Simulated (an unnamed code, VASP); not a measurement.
## BeBi3: VASP beside the unnamed code

```xyz
8
Lattice="8.7572 0.0000 0.0000 -4.3786 7.5839 0.0000 0.0000 0.0000 3.8119" Properties=species:S:1:pos:R:3 pbc="T T T"
Be    0.0000    5.0560    0.9530
Be    4.3786    2.5280    2.8589
Bi    4.3786    4.3770    0.9530
Bi   -1.6013    5.9805    2.8589
Bi    2.7773    1.6035    0.9530
Bi    0.0000    3.2070    2.8589
Bi    5.9799    1.6035    0.9530
Bi    1.6013    5.9805    2.8589
```

Alike in both runs: functional PBE; k mesh 6 × 6 × 10; occupations gaussian, width 0.1 eV; no spin polarisation.

The unnamed code relaxed the structure, and its values are those at the end. VASP's run is a single point on that final structure, the one shown.

```csv
,VASP,unnamed code
version,VASP 6.6.1,unnamed code
potentials or method,"VASP PAW PBE potentials, release 64 (Be, Bi_d)","scalar-relativistic, plane waves, PAW"
plane-wave cutoff (eV),520,420
valence electrons in the cell,94,94
```

The unnamed code gave:

```
gap on the k mesh at the Fermi level (eV) : none
pressure (GPa)                            : 0.0
```

**Question.** Estimate VASP's values.

**Answer.** gap on the k mesh at the Fermi level (eV): none; pressure (GPa): -0.1.

A gap of «none» marks a metal or a gap that the smearing closes.

Neither program's run includes spin-orbit coupling.

Time and hardware:

- unnamed code: 5.6 min of wall time on 1 thread of an Arm Neoverse V1, started by `dft run input.yaml --threads 1 --pin off --max-ram 2560MiB --backend cpu --events-out ev --progress --plain --runs-dir out`.

Each time is that of a single run on a host shared with other jobs, which can slow it. The unnamed code's time covers its whole relaxation, of 8 steps. The unnamed code was a development build.
